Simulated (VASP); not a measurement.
Here is a VASP 6.6.1 calculation.

The input INCAR:

```
ALGO = Fast
EDIFF = 1E-7
EDIFFG = -0.01
ENCUT = 600
GGA = PE
IBRION = 2
ISIF = 4
ISMEAR = 0
LASPH = T
LCHARG = F
LREAL = F
LWAVE = F
NELM = 80
NSW = 50
PREC = Accurate
SIGMA = 0.1
```

Contents of KPOINTS:

```
k-points
0
Gamma
  26 26 26
```

POSCAR

```
Zn
1.0
   -1.6607966489      1.6607966489      1.2776608834
    1.6607966489     -1.6607966489      1.2776608834
    1.6607966489      1.6607966489     -1.2776608834
Zn
1
Direct
    0.5000000000      0.5000000000      0.0000000000
```

Potentials or basis: VASP PAW PBE potentials, release 64 (Zn).

The run is started by

```bash
$ cat potpaw_PBE.64/Zn/POTCAR > POTCAR
$ mpirun -np 1 vasp_std > vasp.out
```

Predict the band gap on the k mesh.

zero (bands 6 and 7 overlap by 5.98 eV).

Final structure:
```xyz
1
Lattice="-1.6544 1.6544 1.2876 1.6544 -1.6544 1.2876 1.6544 1.6544 -1.2876" Properties=species:S:1:pos:R:3 pbc="T T T"
Zn    0.0000    0.0000    1.2876
```

Run time: the PBE cell relaxation behind this took 3 min of wall time on one MPI rank of Intel Xeon 6975P-C (Granite Rapids). The host was shared with other jobs, which can slow a run.
